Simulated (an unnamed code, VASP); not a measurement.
# One calculation of AlN, two programs

```
Al N
1.0
     3.08862    0.00000   -0.15443
    -1.54431    2.67482    0.07722
    -0.24718    0.00000    5.14133
Al N
2 2
Direct
  0.33333 0.66667 0.00152
  0.66667 0.33333 0.50152
  0.33333 0.66667 0.38348
  0.66667 0.33333 0.88348
```

Change from the starting cell: engineering shear strain xz -0.1000, normal strain along z +0.0400.

Alike in both runs: task relaxation of the atoms; functional LDA; k mesh 9 × 9 × 6; occupations gaussian, width 0.05 eV; no spin polarisation.

```csv
,VASP,unnamed code
version,VASP 6.6.1,unnamed code
potentials or method,"VASP PAW LDA potentials, release 64 (Al, N)","scalar-relativistic, plane waves, PAW"
plane-wave cutoff (eV),520,520
valence electrons in the cell,16,16
```

The unnamed code gave:

| Item | Value |
| --- | --- |
| gap on the k mesh at the Fermi level, each at its own relaxed structure (eV) | 3.83 |

**Question.** Estimate VASP's values.

**Answer.** gap on the k mesh at the Fermi level, each at its own relaxed structure (eV): 3.84.

The unnamed code warns that its potentials were made for another functional, while VASP's fit it. LDA's correlation is that of Perdew and Zunger in VASP and of Perdew and Wang (1992) in the unnamed code. The unnamed code's warnings: stress scf threshold loose.

Run times:

- unnamed code: 28 s of wall time on 1 thread of an Intel Xeon Platinum 8259CL (Skylake/Cascade Lake), started by `dft run input.yaml --threads 1 --pin off --max-ram 2048MiB --backend cpu --events-out ev --progress --plain --runs-dir out`.

Each time is that of a single run on a shared host, so it is rough. The unnamed code's time covers its whole relaxation, of 4 steps. The unnamed code was a development build. These times show the scale of the cost.
